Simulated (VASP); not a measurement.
Wanted: the native input for a VASP 6.6.1 run.

```
Task                               : single point
Functional                         : HSE06
Potentials or basis                : VASP PAW PBE potentials, release 64 (Ti_sv, S, Te)
Cutoff                             : 520 eV
k mesh                             : 6 × 6 × 1
Occupations                        : fermi-dirac, width 0.02 eV
Spin                               : no spin polarisation
Dipole correction                  : yes
Grid for exact exchange (PRECFOCK) : Normal
Further INCAR settings             : ALGO = Normal; EDIFF = 1e-06; NBANDS = 19
Share of exact exchange            : 0.25
Screening parameter                : 0.2079 1/Å
```

System: TiTeS, a slab with vacuum.

```
Ti S Te
1.0
     3.55601   -0.03556    0.00000
    -1.80880    3.09737    0.00000
     0.00000    0.00000   31.07882
Ti S Te
1 1 1
Direct
  0.33554 0.66677 0.29652
  0.66503 0.33328 0.33785
  0.66610 0.33328 0.23438
```

This cell differs from its parent crystal: shear xy strain -2.0%.

One way to write it, as run:

POSCAR

```
TiTeS
1.0
    3.5560069898     -0.0355600699      0.0000000000
   -1.8087994188      3.0973724242      0.0000000000
    0.0000000000      0.0000000000     31.0788248008
Ti S Te
1 1 1
Direct
    0.3355357766      0.6667726073      0.2965234064
    0.6650290468      0.3332794679      0.3378534319
    0.6661018433      0.3332812581      0.2343818800
```

INCAR.step1

```
PREC = Accurate
ENCUT = 520
EDIFF = 1E-5
ISMEAR = -1
SIGMA = 0.02
LREAL = F
LASPH = T
NELM = 100
ALGO = Normal
ISIF = 2
LWAVE = T
LCHARG = F
LDIPOL = T
IDIPOL = 3
DIPOL = 0.5 0.5 0.290
GGA = PE
NBANDS = 19
KPAR = 2
```

INCAR.step2

```
PREC = Accurate
ENCUT = 520
EDIFF = 1E-6
ISMEAR = -1
SIGMA = 0.02
LREAL = F
LASPH = T
NELM = 100
ALGO = Normal
ISIF = 2
LWAVE = F
LCHARG = F
LDIPOL = T
IDIPOL = 3
DIPOL = 0.5 0.5 0.290
GGA = PE
LHFCALC = T
HFSCREEN = 0.2079
PRECFOCK = Normal
ISTART = 1
NBANDS = 19
KPAR = 2
```

KPOINTS

```
regular mesh
0
Gamma
  6 6 1
```

Potentials or basis: VASP PAW PBE potentials, release 64 (Ti_sv, S, Te).

Run with:

```console
$ cat potpaw_PBE.64/Ti_sv/POTCAR potpaw_PBE.64/S/POTCAR potpaw_PBE.64/Te/POTCAR > POTCAR
$ cp INCAR.step1 INCAR
$ mpirun -np 2 vasp_std > vasp.out
$ cp INCAR.step2 INCAR
$ mpirun -np 2 vasp_std > vasp.out
```

It gave:

```
Largest force          : 0.355 eV/Å
Band gap on the k mesh : 0.79 eV (least direct gap 1.26 eV)
```

Caveat: the cell differs from its parent crystal (shear xy strain -2.0%); the PAW data sets were made with another functional, which shifts forces and pressure a little; spin-orbit coupling is left out, which moves the levels of the heavy elements.

It took 99 min on 2 MPI ranks on Intel(R) Xeon(R) Platinum 8259CL CPU @ 2.50GHz (Skylake/Cascade Lake), with other jobs on the host, peak memory 0.76 GiB a rank.
